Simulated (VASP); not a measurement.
# Ca in VASP: relaxation of the atoms with PBEsol

Aim: the relaxation of the atoms of Ca with PBEsol.

Program: VASP 6.6.1. These are calculated values, not measurements. Logs are shortened: lines on timing, memory, paths and dates and some standing lists are left out, and cuts for length are marked.

## 1. The cell of the first run

The cell holds a slab with vacuum, 5 atoms: a = 3.857 Å, b = 3.857 Å, c = 27.597 Å, α = 90.00°, β = 90.00°, γ = 120.00°.

## 2. Relaxation of the atoms, PBEsol

File INCAR:

```
PREC = Accurate
ENCUT = 520
EDIFF = 1E-7
ISMEAR = 0
SIGMA = 0.1
LREAL = False
LASPH = True
NELM = 60
ALGO = Normal
ISIF = 2
LWAVE = False
LCHARG = False
LDIPOL = True
IDIPOL = 3
DIPOL = 0.5 0.5 0.500
GGA = PS
IBRION = 2
NSW = 80
EDIFFG = -0.02
```

File KPOINTS:

```
Automatic mesh
0
Gamma
  9 9 1
```

File POSCAR:

```
Ca
1.0
    3.8570176947      0.0000000000      0.0000000000
   -1.9285088473      3.3402753064      0.0000000000
    0.0000000000      0.0000000000     27.5969670411
Ca
5
Direct
    0.6666666667      0.3333333333      0.2717689951
    0.3333333333      0.6666666667      0.3858844975
    0.0000000000      0.0000000000      0.5000000000
    0.6666666667      0.3333333333      0.6141155025
    0.3333333333      0.6666666667      0.7282310049
```

Potentials or basis: VASP PAW PBE potentials, release 64 (Ca_sv).

On the command line:

```console
> cat potpaw_PBE.64/Ca_sv/POTCAR > POTCAR
> mpirun -np 1 vasp_std > vasp.out
```

OUTCAR:

```text
PREC = Accurate
   ENCUT = 520
   EDIFF = 1E-7
   ISMEAR = 0
   LREAL = False
   LASPH = True
   NELM = 60
   ISIF = 2
   GGA = PS
   IBRION = 2
   NSW = 80
   EDIFFG = -0.02

 ion  position               nearest neighbor table
   1  0.667  0.333  0.272-
   2  0.333  0.667  0.386-
   3  0.000  0.000  0.500-
   4  0.667  0.333  0.614-
   5  0.333  0.667  0.728-

  LATTYP: Found a hexagonal cell.
 ALAT       =     3.8570176947
 C/A-ratio  =     7.1550014093

  Lattice vectors:

 A1 = (   3.8570176947,   0.0000000000,   0.0000000000)
 A2 = (  -1.9285088473,   3.3402753064,   0.0000000000)
 A3 = (   0.0000000000,   0.0000000000,  27.5969670411)

Analysis of symmetry for initial positions (statically):
=====================================================================
 Subroutine PRICEL returns:
 Original cell was already a primitive cell.

 Routine SETGRP: Setting up the symmetry group for a
 hexagonal supercell.

 Subroutine GETGRP returns: Found 12 space group operations
 (whereof 12 operations were pure point group operations)
 out of a pool of 24 trial point group operations.

The static configuration has the point symmetry D_3d.

Analysis of symmetry for dynamics (positions and initial velocities):
=====================================================================
 Subroutine PRICEL returns:
 Original cell was already a primitive cell.

 Routine SETGRP: Setting up the symmetry group for a
 hexagonal supercell.

 Subroutine GETGRP returns: Found 12 space group operations
 (whereof 12 operations were pure point group operations)
 out of a pool of 24 trial point group operations.

The dynamic configuration has the point symmetry D_3d.

 Subroutine INISYM returns: Found 12 space group operations
 (whereof 12 operations are pure point group operations),
 and found     1 'primitive' translations

----------------------------------------------------------------------------------------

                                     Primitive cell

  volume of cell :     355.5456

  direct lattice vectors                    reciprocal lattice vectors
     3.857017695  0.000000000  0.000000000     0.259267672  0.149688260  0.000000000
    -1.928508847  3.340275306  0.000000000     0.000000000  0.299376521  0.000000000
     0.000000000  0.000000000 27.596967041     0.000000000  0.000000000  0.036235866

[... 102 lines left out ...]
   LHFCALC =     F    Hartree Fock is set to
   AEXX    =    0.0000 exact exchange contribution
   IVDW    =     0    specifies the selected vdW correction
   LEPSILON=     F    determine dielectric tensor
   LRPA    =     F    only Hartree local field effects (RPA)
 conjugate gradient relaxation of ions
 non-spin polarized calculation
 Gauss-broadening in eV      SIGMA  =   0.10
  energy-cutoff  :      520.00
  volume of cell :      355.55
 maximum number of plane-waves:      9627
 NGX is ok and might be reduce to    30

--------------------------------------- Ionic step        1  -------------------------------------------

 number of electron      50.0000002 magnetization

 Free energy of the ion-electron system (eV)
  ---------------------------------------------------
  ext. energy  EPLUGINS =         0.00000000
  ---------------------------------------------------
  free energy    TOTEN  =        -9.83651921 eV

  energy without entropy =       -9.79139367  energy(sigma->0) =       -9.81395644

------------------------ aborting loop because EDIFF is reached ----------------------------------------

  FORCE on cell =-STRESS in cart. coord.  units (eV):
  Direction    XX          YY          ZZ          XY          YZ          ZX
  --------------------------------------------------------------------------------------
  -------------------------------------------------------------------------------------
  Total        0.0800242      0.0800242     -0.5029210      0.0000000      0.0000000      0.0000000
  in kB        0.3606089      0.3606089     -2.2662879      0.0000000      0.0000000      0.0000000
  external PRESSURE =      -0.5150234 kB  Pullay stress =       0.0000000 kB
[... 98 lines left out ...]
  FREE ENERGIE OF THE ION-ELECTRON SYSTEM (eV)
  ---------------------------------------------------
  free  energy   TOTEN  =        -9.8393573129 eV

  energy  without entropy=       -9.7944306220  energy(sigma->0) =       -9.81689397

 dipolmoment           0.000000      0.000000     -0.000000 electrons x Angstroem

--------------------------------------- Ionic step        4  -------------------------------------------

 number of electron      50.0000000 magnetization

------------------------ aborting loop because EDIFF is reached ----------------------------------------
[... 34 lines left out ...]
--------------------------------------- Ionic step        5  -------------------------------------------

 number of electron      50.0000000 magnetization

 dipolmoment           0.000000      0.000000      0.000000 electrons x Angstroem

 Free energy of the ion-electron system (eV)
  ---------------------------------------------------
  ext. energy  EPLUGINS =         0.00000000
  ---------------------------------------------------
  free energy    TOTEN  =        -9.84077314 eV

  energy without entropy =       -9.79620360  energy(sigma->0) =       -9.81848837

 E-fermi :   0.0129     XC(G=0):  -5.1178

 val. band max:       -0.0124289720   @ k =   0.4444   0.0000   0.0000
 cond. band min:       0.0137789742   @ k =   0.1111   0.1111   0.0000
 fundamental gap:      0.0262079462
 Fermi energy:         0.0128750025

 k-point     1 :       0.0000    0.0000    0.0000
  band No.  band energies     occupation
      1     -42.1680      2.00000
      2     -42.1680      2.00000
      3     -41.7875      2.00000
      4     -41.7340      2.00000
      5     -41.7334      2.00000
      6     -23.2941      2.00000
[... 385 lines left out ...]
     29       0.4386      0.00000
     30       0.7874      0.00000

------------------------ aborting loop because EDIFF is reached ----------------------------------------

 vacuum level on the upper side and lower side of the slab       (xc-potential included)        -0.201        -0.201

  FORCE on cell =-STRESS in cart. coord.  units (eV):
  Direction    XX          YY          ZZ          XY          YZ          ZX
  --------------------------------------------------------------------------------------
  -------------------------------------------------------------------------------------
  Total        0.1501005      0.1501005     -0.3602276      0.0000000      0.0000000      0.0000000
  in kB        0.6763907      0.6763907     -1.6232759      0.0000000      0.0000000      0.0000000
  external PRESSURE =      -0.0901648 kB  Pullay stress =       0.0000000 kB
[... 20 lines left out ...]
  FREE ENERGIE OF THE ION-ELECTRON SYSTEM (eV)
  ---------------------------------------------------
  free  energy   TOTEN  =        -9.8407731388 eV

  energy  without entropy=       -9.7962035955  energy(sigma->0) =       -9.81848837

 reached required accuracy - stopping structural energy minimisation

 vacuum level on the upper side and lower side of the slab         2.819         2.819
```

OSZICAR:

```text
N       E                     dE             d eps       ncg     rms          rms(c)
DAV:   1     0.462003419181E+03    0.46200E+03   -0.24639E+04   872   0.140E+03
DAV:   2     0.215402363376E+02   -0.44046E+03   -0.43459E+03   774   0.419E+02
DAV:   3    -0.590091208232E+01   -0.27441E+02   -0.26936E+02  1202   0.731E+01
[... 70 lines left out ...]
DAV:   4    -0.984077173642E+01    0.61394E-04   -0.25733E-04   944   0.466E-02    0.606E-03
DAV:   5    -0.984077287529E+01   -0.11389E-05   -0.12374E-05  1040   0.129E-02    0.246E-03
DAV:   6    -0.984077299455E+01   -0.11925E-06   -0.10315E-06   730   0.347E-03    0.101E-03
DAV:   7    -0.984077310276E+01   -0.10822E-06   -0.20413E-07   714   0.215E-03    0.206E-04
DAV:   8    -0.984077313885E+01   -0.36085E-07   -0.30904E-08   570   0.108E-03
   5 F= -.98407731E+01 E0= -.98184884E+01  d E =-.425393E-02
```

It took 18 min on 1 thread of AMD EPYC (Zen 3), shared host; peak memory 0.48 GiB.

Results:

```
Free energy                  : -9.8408 eV
Energy gained by relaxing    : 0.9 meV/atom
Ionic steps                  : 5
Largest force after relaxing : 0.017 eV/Å
Band gap on the k mesh       : zero (bands 25 and 26 overlap by 0.21 eV)
```

Forces in eV/Å, atoms in the order of the input:
```
Ca   0.000  0.000  0.017
Ca   0.000  0.000  0.017
Ca   0.000  0.000  0.000
Ca   0.000  0.000 -0.017
Ca   0.000  0.000 -0.017
```

Step by step:
```
step  energy change (eV)  largest force (eV/Å)  pressure (GPa)
   1              0.0000                0.0697           -0.05
   2             -0.0008                0.0644           -0.05
   3             -0.0028                0.0480           -0.03
   4             -0.0042                0.0232           -0.01
   5             -0.0043                0.0173           -0.01
```

Final structure:
```
CELL_PARAMETERS angstrom
3.85702 0.00000 0.00000
-1.92851 3.34028 0.00000
0.00000 0.00000 27.59697
ATOMIC_POSITIONS crystal
Ca 0.66667 0.33333 0.27291
Ca 0.33333 0.66667 0.38480
Ca 0.00000 0.00000 0.50000
Ca 0.66667 0.33333 0.61520
Ca 0.33333 0.66667 0.72709
```

Levels at points of the mesh, in eV from the Fermi level:
```csv
k point,band 23,band 24,band 25,band 26,band 27,band 28
"(0.00, 0.00, 0.00)",-3.09,-2.31,-1.53,-0.11,0.27,0.69
```

Caveat: the PAW data sets were made with another functional, which shifts forces and pressure a little.

The gap in the log of VASP goes by the Fermi energy; the results here count the filled bands.